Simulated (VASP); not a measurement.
Write the native input for VASP 6.6.1 that does the following.

```
Task                   : single point
Functional             : PBE
Potentials or basis    : VASP PAW PBE potentials, release 64 (Ba_sv, Ti_sv, O_h)
Cutoff                 : 1340 eV
k mesh                 : 6 × 6 × 6
Occupations            : gaussian, width 0.05 eV
Spin                   : no spin polarisation
Dipole correction      : no
Further INCAR settings : ALGO = Normal; EDIFF = 1e-06; NBANDS = 28
```

The structure of BaTiO3 lies in POSCAR:

```
BaTiO3
1.0
    2.9022957117      1.6756412104      2.2930391934
   -2.9022957117      1.6756412104      2.2930391934
    0.0000000000     -3.3512824209      2.2930391934
Ba Ti O
1 1 3
Direct
    0.0049545205      0.0049545205      0.0049545205
    0.5191875227      0.5191875227      0.5191875227
    0.4883938465      0.4883938465      0.9777702638
    0.4883938465      0.9777702638      0.4883938465
    0.9777702638      0.4883938465      0.4883938465
```

This cell differs from its parent crystal: ratio of the length along z to the lengths across it x 0.96, volume and fractional coordinates fixed.

One way to write it, as run:

INCAR

```
ALGO = Normal
EDIFF = 1E-6
ENCUT = 1340
GGA = PE
GGA_COMPAT = False
ISIF = 2
ISMEAR = 0
LASPH = True
LCHARG = False
LREAL = False
LWAVE = False
NBANDS = 28
NELM = 120
PREC = Accurate
SIGMA = 0.05
```

KPOINTS

```
k-points
0
Gamma
  6 6 6
```

Potentials or basis: VASP PAW PBE potentials, release 64 (Ba_sv, Ti_sv, O_h).

The run is started by

```console
$ cat potpaw_PBE.64/Ba_sv/POTCAR potpaw_PBE.64/Ti_sv/POTCAR potpaw_PBE.64/O_h/POTCAR > POTCAR
$ mpirun -np 1 vasp_std > vasp.out
```

Results of the run:

- Pressure: 1.1 GPa
- Largest force: 0.140 eV/Å
- Band gap on the k mesh: 2.53 eV (least direct gap 3.08 eV)

Caveat: the stress differs along the axes, from -2 to 7 GPa; spin-orbit coupling is left out, which moves the levels of the heavy elements.

Run time: 3.8 min on 1 thread of Intel(R) Xeon(R) Platinum 8375C CPU @ 2.90GHz (Ice Lake), on a shared host, peak memory 0.5 GiB.
